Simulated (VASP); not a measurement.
# Mn (Pm-3m) in VASP: further runs

Mn is run at these levels: r2SCAN; tasks: single point.

All numbers are computed with VASP 6.6.1; they aren't measurements. Logs are shortened: lines on timing, memory, paths and dates and some standing lists are left out, and cuts for length are marked.

### 1 The cell of the first run

The structure is cubic, space group Pm-3m (No. 221). Conventional cell: a = 2.229 Å, b = 2.229 Å, c = 2.229 Å, α = 90.00°, β = 90.00°, γ = 90.00°. Mn (site symmetry m-3m) has 6 Mn at 2.23 Å within 2.9 Å.

### 2 Single point, r2SCAN (volume scaled by 0.96)

Input file POSCAR:

```
Mn
1.0
    2.2290535044      0.0000000000      0.0000000000
    0.0000000000      2.2290535044      0.0000000000
    0.0000000000      0.0000000000      2.2290535044
Mn
1
Direct
    0.0000000000      0.0000000000      0.0000000000
```

Input file INCAR.step1:

```
SYSTEM = Mn
ALGO = Normal
EDIFF = 1E-4
ENCUT = 520
GGA = PE
ISMEAR = -1
LASPH = .TRUE.
LCHARG = .FALSE.
LREAL = .FALSE.
LWAVE = .TRUE.
NBANDS = 12
NELM = 100
PREC = Accurate
SIGMA = 0.1
```

Input file INCAR.step2:

```
SYSTEM = Mn
ALGO = Normal
EDIFF = 1E-6
ENCUT = 520
ISIF = 2
ISMEAR = -1
ISTART = 1
LASPH = .TRUE.
LCHARG = .TRUE.
LELF = .TRUE.
LMIXTAU = .TRUE.
LREAL = .FALSE.
LVHAR = .TRUE.
LWAVE = .FALSE.
METAGGA = R2SCAN
NBANDS = 12
NELM = 100
PREC = Accurate
SIGMA = 0.1
```

Input file KPOINTS:

```
k-points
0
G
  16 16 16
  0 0 0
```

Potentials or basis: VASP PAW PBE potentials, release 64 (Mn_pv).

Started as:

```
> cat potpaw_PBE.64/Mn_pv/POTCAR > POTCAR
> cp INCAR.step1 INCAR
> mpirun -np 1 vasp_std > vasp.out
> cp INCAR.step2 INCAR
> mpirun -np 1 vasp_std > vasp.out
```

OUTCAR:

```text
SYSTEM = Mn
   EDIFF = 1E-6
   ENCUT = 520
   ISIF = 2
   ISMEAR = -1
   ISTART = 1
   LASPH = .TRUE.
   LREAL = .FALSE.
   METAGGA = R2SCAN
   NELM = 100
   PREC = Accurate

 ion  position               nearest neighbor table
   1  0.000  0.000  0.000-

  LATTYP: Found a simple cubic cell.
 ALAT       =     2.2290535044

  Lattice vectors:

 A1 = (   2.2290535044,   0.0000000000,   0.0000000000)
 A2 = (   0.0000000000,   2.2290535044,   0.0000000000)
 A3 = (   0.0000000000,   0.0000000000,   2.2290535044)

Analysis of symmetry for initial positions (statically):
=====================================================================
 Subroutine PRICEL returns:
 Original cell was already a primitive cell.

 Routine SETGRP: Setting up the symmetry group for a
 simple cubic supercell.

 Subroutine GETGRP returns: Found 48 space group operations
 (whereof 48 operations were pure point group operations)
 out of a pool of 48 trial point group operations.

The static configuration has the point symmetry O_h .

Analysis of symmetry for dynamics (positions and initial velocities):
=====================================================================
 Subroutine PRICEL returns:
 Original cell was already a primitive cell.

 Routine SETGRP: Setting up the symmetry group for a
 simple cubic supercell.

 Subroutine GETGRP returns: Found 48 space group operations
 (whereof 48 operations were pure point group operations)
 out of a pool of 48 trial point group operations.

The dynamic configuration has the point symmetry O_h .

 Subroutine INISYM returns: Found 48 space group operations
 (whereof 48 operations are pure point group operations),
 and found     1 'primitive' translations

----------------------------------------------------------------------------------------

                                     Primitive cell

  volume of cell :      11.0755

  direct lattice vectors                    reciprocal lattice vectors
     2.229053504  0.000000000  0.000000000     0.448620905  0.000000000  0.000000000
     0.000000000  2.229053504  0.000000000     0.000000000  0.448620905  0.000000000
     0.000000000  0.000000000  2.229053504     0.000000000  0.000000000  0.448620905

  length of vectors
     2.229053504  2.229053504  2.229053504     0.448620905  0.448620905  0.448620905

  position of ions in fractional coordinates (direct lattice)
     0.000000000  0.000000000  0.000000000

  ion indices of the primitive-cell ions
   primitive index   ion index
                 1           1

----------------------------------------------------------------------------------------

 KPOINTS: k-points

Automatic generation of k-mesh.
 Grid dimensions read from file:
 generate k-points for:   16   16   16

 Generating k-lattice:

  Cartesian coordinates                     Fractional coordinates (reciprocal lattice)
     0.028038807  0.000000000  0.000000000     0.062500000  0.000000000  0.000000000
     0.000000000  0.028038807  0.000000000     0.000000000  0.062500000  0.000000000
     0.000000000  0.000000000  0.028038807     0.000000000  0.000000000  0.062500000

  Length of vectors
     0.028038807  0.028038807  0.028038807

  Shift w.r.t. Gamma in fractional coordinates (k-lattice)
     0.000000000  0.000000000  0.000000000

 Subroutine IBZKPT returns following result:
 ===========================================

 Found    165 irreducible k-points:

 Following reciprocal coordinates:
            Coordinates               Weight
  0.000000  0.000000  0.000000      1.000000
  0.062500  0.000000  0.000000      6.000000
  0.125000  0.000000  0.000000      6.000000
  0.187500  0.000000  0.000000      6.000000
  0.250000  0.000000  0.000000      6.000000
  0.312500  0.000000  0.000000      6.000000
[... 16 lines left out ...]
  0.437500  0.125000  0.000000     24.000000
  0.500000  0.125000  0.000000     12.000000
 [... further k-points ...]
   k-points           NKPTS =    165   k-points in BZ     NKDIM =    165   number of bands    NBANDS=     12
   number of dos      NEDOS =    301   number of ions     NIONS =      1
   total plane-waves  NPLWV =   5832
   dimension x,y,z NGX =    18 NGY =   18 NGZ =   18
   dimension x,y,z NGXF=    36 NGYF=   36 NGZF=   36
   ions per type =               1
   NGX,Y,Z   is equivalent  to a cutoff of  13.42, 13.42, 13.42 a.u.
   NGXF,Y,Z  is equivalent  to a cutoff of  26.85, 26.85, 26.85 a.u.
 SYSTEM =  Mn
   PREC   = accura    normal or accurate (medium, high low for compatibility)
   ISTART =      1    job   : 0-new  1-cont  2-samecut
   ICHARG =      0    charge: 1-file 2-atom 10-const
   ISPIN  =      1    spin polarized calculation?
   LNONCOLLINEAR =      F non collinear calculations
   LSORBIT =      F    spin-orbit coupling
   LASPH  =      T    aspherical Exc in radial PAW
   ENCUT  =  520.0 eV  38.22 Ry    6.18 a.u.   4.14  4.14  4.14*2*pi/ulx,y,z
   NELM   =    100;   NELMIN=  2; NELMDL=  0     # of ELM steps
   EDIFF  = 0.1E-05   stopping-criterion for ELM
   LREAL  =      F    real-space projection
   EDIFFG = 0.1E-04   stopping-criterion for IOM
   NSW    =      0    number of steps for IOM
   IBRION =     -1    ionic relax: 0-MD 1-quasi-New 2-CG
   NFREE  =      0    steps in history (QN), initial steepest desc. (CG)
   ISIF   =      2    stress and relaxation
   ISYM   =      2    0-nonsym 1-usesym 2-fastsym
   POTIM  = 0.5000    time-step for ionic-motion
   TEBEG  =    0.0;   TEEND  =   0.0 temperature during run
   PSTRESS=    0.0 pullay stress
   NELECT =      13.0000    total number of electrons
   NUPDOWN=      -1.0000    fix difference up-down
   EMIN   =  10.00;   EMAX   =-10.00  energy-range for DOS
   EFERMI =   0.00;   METHOD = LEGACY
   ISMEAR =    -1;   SIGMA  =   0.10  broadening in eV -4-tet -1-fermi 0-gaus
   EFERMI_NEDOS =   21; number of points for ismear=-14 and -15
   IALGO  =     38    algorithm
   IMIX   =      4    mixing-type and parameters
     AMIX     =   0.40;   BMIX     =  1.00
     AMIX_MAG =   1.60;   BMIX_MAG =  1.00
  volume/ion in A,a.u.               =      11.08        74.74
  Fermi-wavevector in a.u.,A,eV,Ry     =   1.726906  3.263380 40.575370  2.982206
  Thomas-Fermi vector in A             =   2.802130
   LORBIT       =      0    0 simple, 1 ext, 2 COOP (PROOUT), +10 PAW based schemes
   METAGGA = R2SCAN    functional components
   LHFCALC =     F    Hartree Fock is set to
   AEXX    =    0.0000 exact exchange contribution
   IVDW    =     0    specifies the selected vdW correction
   LEPSILON=     F    determine dielectric tensor
   LRPA    =     F    only Hartree local field effects (RPA)
 non-spin polarized calculation
  energy-cutoff  :      520.00
  volume of cell :       11.08
 maximum number of plane-waves:       308
 NGX is ok and might be reduce to    18
   NGX =  9   NGY =  9   NGZ =  9

 number of electron      12.9999997 magnetization

 Free energy of the ion-electron system (eV)
  ---------------------------------------------------
  ext. energy  EPLUGINS =         0.00000000
  ---------------------------------------------------
  free energy    TOTEN  =       -13.37246795 eV

  energy without entropy =      -13.32038694  energy(sigma->0) =      -13.34642744

 E-fermi :  10.4630     XC(G=0): -14.9917

 val. band max:       10.4591007748   @ k =   0.5000   0.1875   0.0000
 cond. band min:      10.4676657083   @ k =   0.4375   0.3750   0.0625
 fundamental gap:      0.0085649335
 Fermi energy:        10.4630024856

 k-point     1 :       0.0000    0.0000    0.0000
  band No.  band energies     occupation
      1     -39.0673      2.00000
      2     -39.0673      2.00000
      3     -39.0673      2.00000
      4       1.5768      2.00000
      5       6.0588      2.00000
      6       6.0588      2.00000
      7      12.4003      0.00000
      8      12.4003      0.00000
      9      12.4003      0.00000
     10      32.7673      0.00000
     11      32.7673      0.00000
     12      32.7673      0.00000

 k-point     2 :       0.0625    0.0000    0.0000
  band No.  band energies     occupation
      1     -39.1119      2.00000
      2     -39.0635      2.00000
      3     -39.0635      2.00000
      4       1.7192      2.00000
      5       6.0884      2.00000
      6       6.1592      2.00000
      7      12.3096      0.00000
      8      12.3096      0.00000
      9      12.4072      0.00000
     10      31.3102      0.00000
     11      32.9791      0.00000
     12      32.9791      0.00000

 k-point     3 :       0.1250    0.0000    0.0000
  band No.  band energies     occupation
      1     -39.2381      2.00000
      2     -39.0528      2.00000
      3     -39.0528      2.00000
      4       2.1329      2.00000
      5       6.1737      2.00000
      6       6.4521      2.00000
      7      12.0577      0.00000
      8      12.0577      0.00000
      9      12.4269      0.00000
     10      28.6912      0.00000
     11      33.5952      0.00000
     12      33.5952      0.00000

 k-point     4 :       0.1875    0.0000    0.0000
  band No.  band energies     occupation
      1     -39.4249      2.00000
      2     -39.0367      2.00000
      3     -39.0367      2.00000
      4       2.7795      2.00000
      5       6.3035      2.00000
      6       6.9100      2.00000
      7      11.6966      0.00001
      8      11.6966      0.00001
      9      12.4566      0.00000
     10      26.0027      0.00000
     11      34.5663      0.00000
     12      34.5663      0.00000

 k-point     5 :       0.2500    0.0000    0.0000
  band No.  band energies     occupation
      1     -39.6420      2.00000
      2     -39.0177      2.00000
      3     -39.0177      2.00000
      4       3.5987      2.00000
      5       6.4603      2.00000
      6       7.4811      2.00000
      7      11.2922      0.00050
      8      11.2922      0.00050
      9      12.4917      0.00000
     10      23.4974      0.00000
     11      35.8305      0.00000
     12      35.8305      0.00000
[... 228 lines left out ...]
      1     -39.8346      2.00000
      2     -39.1618      2.00000
      3     -38.9847      2.00000
      4       4.9060      2.00000
      5       6.9250      2.00000
      6       8.1194      2.00000
      7      10.8661      0.03488
      8      10.9597      0.01383
      9      12.2242      0.00000
     10      21.6938      0.00000
     11      31.6128      0.00000
     12      37.0902      0.00000

 k-point    22 :       0.3750    0.1250    0.0000
  band No.  band energies     occupation
      1     -40.0117      2.00000
      2     -39.1440      2.00000
      3     -38.9686      2.00000
      4       5.7417      2.00000
      5       7.0827      2.00000
      6       8.2360      2.00000
      7      10.6545      0.25679
      8      11.0955      0.00358
      9      12.2604      0.00000
     10      19.7855      0.00000
     11      32.3329      0.00000
     12      36.9827      0.00000

 k-point    23 :       0.4375    0.1250    0.0000
  band No.  band energies     occupation
      1     -40.1289      2.00000
      2     -39.1321      2.00000
      3     -38.9579      2.00000
      4       6.4392      2.00000
      5       7.2366      2.00000
      6       8.0125      2.00000
      7      10.4565      1.03231
      8      11.5547      0.00004
      9      12.2849      0.00000
     10      18.4126      0.00000
     11      32.8042      0.00000
     12      37.2716      0.00000

 k-point    24 :       0.5000    0.1250    0.0000
  band No.  band energies     occupation
      1     -40.1698      2.00000
      2     -39.1279      2.00000
      3     -38.9541      2.00000
      4       6.7390      2.00000
      5       7.4039      2.00000
      6       7.7474      2.00000
      7      10.3881      1.35787
      8      11.7973      0.00000
      9      12.2935      0.00000
     10      17.8836      0.00000
     11      32.9587      0.00000
     12      37.8292      0.00000

 [... further k-points ...]

------------------------ aborting loop because EDIFF is reached ----------------------------------------

  FORCE on cell =-STRESS in cart. coord.  units (eV):
  Direction    XX          YY          ZZ          XY          YZ          ZX
  --------------------------------------------------------------------------------------
  -------------------------------------------------------------------------------------
  Total        0.7877950      0.7877950      0.7877950     -0.0000000      0.0000000     -0.0000000
  in kB      113.9625871    113.9625871    113.9625871     -0.0000000      0.0000000     -0.0000000
  external PRESSURE =     113.9625871 kB  Pullay stress =       0.0000000 kB

 VOLUME and BASIS-vectors are now :
 -----------------------------------------------------------------------------
  energy-cutoff  :      520.00
  volume of cell :       11.08
      direct lattice vectors                 reciprocal lattice vectors
     2.229053504  0.000000000  0.000000000     0.448620905  0.000000000  0.000000000
     0.000000000  2.229053504  0.000000000     0.000000000  0.448620905  0.000000000
     0.000000000  0.000000000  2.229053504     0.000000000  0.000000000  0.448620905

 POSITION                                       TOTAL-FORCE (eV/Angst)
 -----------------------------------------------------------------------------------
      0.00000      0.00000      0.00000         0.000000      0.000000      0.000000
 -----------------------------------------------------------------------------------
    total drift:                                0.000000      0.000000      0.000000

  FREE ENERGIE OF THE ION-ELECTRON SYSTEM (eV)
  ---------------------------------------------------
  free  energy   TOTEN  =       -13.3724679519 eV

  energy  without entropy=      -13.3203869352  energy(sigma->0) =      -13.34642744
```

It took 56 s on 1 thread of Intel Xeon Platinum 8259CL at 2.50GHz (Skylake/Cascade Lake), shared host; peak memory 0.13 GiB.

What came out:

```yaml
Free_energy: -13.3725 eV
Pressure: 11.4 GPa
```

Levels at points of the mesh, in eV from the Fermi level:
```csv
k point,band 2,band 3,band 4,band 5,band 6,band 7,band 8,band 9,band 10,band 11
"(0.00, 0.00, 0.00)",-49.53,-49.53,-8.89,-4.40,-4.40,1.94,1.94,1.94,22.30,22.30
"(0.50, 0.00, 0.00)",-49.43,-49.43,-4.11,-3.57,-1.38,-0.14,-0.14,2.12,7.43,23.72
"(0.50, 0.50, 0.00)",-50.49,-49.34,-5.70,-2.71,0.31,0.31,3.06,6.63,6.63,13.67
"(0.50, 0.50, 0.50)",-50.34,-50.34,-3.88,-3.88,-3.88,3.17,3.17,12.40,15.71,15.71
```

Caveat: the PAW data sets were made with another functional, which shifts forces and pressure a little; the run has no spin polarisation.

[end of part 1 of 2]
